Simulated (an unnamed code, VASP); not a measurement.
# MgCd3Te4: VASP beside the unnamed code

Contents of INCAR:

```
ALGO = Normal
EDIFF = 1E-6
ENCUT = 520
GGA = PE
ISIF = 2
ISMEAR = 0
LASPH = T
LCHARG = F
LREAL = F
LWAVE = F
NBANDS = 41
NELM = 100
PREC = Accurate
SIGMA = 0.1
```

File KPOINTS:

```
k-points
0
Gamma
  4 4 4
```

File POSCAR:

```
MgCd3Te4
1.0
    6.1025266100      0.0000000000      0.0000000000
    0.0000000000      6.1025266100      0.0000000000
    0.0000000000      0.0000000000      6.1025266100
Mg Cd Te
1 3 4
Direct
    0.5000000000      0.5000000000      0.5000000000
    0.0000000000      0.0000000000      0.5000000000
    0.0000000000      0.5000000000      0.0000000000
    0.5000000000      0.0000000000      0.0000000000
    0.7500000000      0.7500000000      0.7500000000
    0.7500000000      0.2500000000      0.2500000000
    0.2500000000      0.7500000000      0.2500000000
    0.2500000000      0.2500000000      0.7500000000
```

Input for the unnamed code:

```yaml
crystal:
  lattice:
    - [6.10252661, 0.0, 0.0]
    - [0.0, 6.10252661, 0.0]
    - [0.0, 0.0, 6.10252661]
  atoms:
    - { symbol: Mg, position: [0.5, 0.5, 0.5] }
    - { symbol: Cd, position: [0.0, 0.0, 0.5] }
    - { symbol: Cd, position: [0.0, 0.5, 0.0] }
    - { symbol: Cd, position: [0.5, 0.0, 0.0] }
    - { symbol: Te, position: [0.75, 0.75, 0.75] }
    - { symbol: Te, position: [0.75, 0.25, 0.25] }
    - { symbol: Te, position: [0.25, 0.75, 0.25] }
    - { symbol: Te, position: [0.25, 0.25, 0.75] }
basis:
  ecutwfc: 420
kpoints:
  mp_grid: { grid: [4, 4, 4] }
hamiltonian:
  xc: pbe
scf:
  occupations: { method: gaussian, width: 0.1 }
  lower_state_search: "off"
output:
  forces: true
  stress: true
  eigenvalues: true
```

Alike in both runs: task single point; functional PBE; k mesh 4 × 4 × 4; occupations gaussian, width 0.1 eV; no spin polarisation.

|  | VASP | unnamed code |
| --- | --- | --- |
| version | VASP 6.6.1 | unnamed code |
| potentials or method | VASP PAW PBE potentials, release 64 (Mg, Cd, Te) | scalar-relativistic, plane waves, PAW |
| plane-wave cutoff (eV) | 520 | 420 |
| valence electrons in the cell | 62 | 134 |

```tsv
	VASP	unnamed code	unnamed code less VASP
gap on the k mesh at the Fermi level (eV)	1.78	1.77	-0.006
least direct gap on the mesh (eV)	1.78	1.77	-0.006
pressure (GPa)	14.1	13.9	-0.22
```

VASP's potentials hold 62 valence electrons a cell and the unnamed code's 134, so a difference there can come from the potentials and not from the codes.

Spin-orbit coupling is off throughout.

Run times:

- unnamed code: 10 s of wall time on 1 thread of an Intel Xeon Platinum 8375C (Ice Lake), started by `dft run input.yaml --threads 1 --pin off --max-ram 2560MiB --backend cpu --events-out ev --progress --plain --runs-dir out`.

Each run was timed once on a shared host, so it is rough. A time includes anything else that the run computed. The unnamed code was a development build.
